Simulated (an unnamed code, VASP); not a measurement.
## One calculation of TaN, two programs

```
Ta N
1.0
     2.93800    0.00000    0.00000
    -1.46900    2.54438    0.00000
     0.00000    0.00000    2.88300
Ta N
1 1
Direct
  0.31836 0.63672 0.47754
  0.00000 0.00000 0.00000
```

Change from the starting cell: all Ta atoms moved +0.100 Å, as atom 1 towards its neighbour atom 2 (N) at 2.226 Å.

Alike in both runs: task single point; functional PBEsol; k mesh 18 × 18 × 16; occupations gaussian, width 0.15 eV; no spin polarisation.

|  | VASP | unnamed code |
| --- | --- | --- |
| version | VASP 6.6.1 | unnamed code |
| potentials or method | VASP PAW PBE potentials, release 64 (Ta_pv, N) | scalar-relativistic, plane waves, PAW |
| plane-wave cutoff (eV) | 520 | 420 |
| valence electrons in the cell | 16 | 18 |

```csv
,VASP,unnamed code,unnamed code less VASP
gap on the k mesh at the Fermi level (eV),none,none,-
pressure (GPa),-2.3,-3.1,-0.80
"traceless stress, the component that is largest in VASP (GPa)",1.96,1.94,-0.018
rms of the force components (eV/Å),0.806,0.800,-0.0066
```

VASP's potentials were made for PBE, not for PBEsol. Atom by atom the forces differ by 0.007 eV/Å (rms over components). A gap of «none» marks a metal or a gap that the smearing closes. VASP's potentials hold 16 valence electrons a cell and the unnamed code's 18, so a difference there can come from the potentials and not from the codes.

Spin-orbit coupling is off throughout.

Cost of the runs:

- unnamed code: 117 s of wall time on 1 thread of an Intel Xeon at 2.5 GHz (Skylake/Cascade Lake), started by `dft run input.yaml --threads 1 --pin off --max-ram 2560MiB --backend cpu --events-out ev --progress --plain --runs-dir out`.

Each time is that of a single run on a host shared with other jobs, which can slow it. A run may also have computed things that aren't shown. The unnamed code was a development build. These times show the scale of the cost.
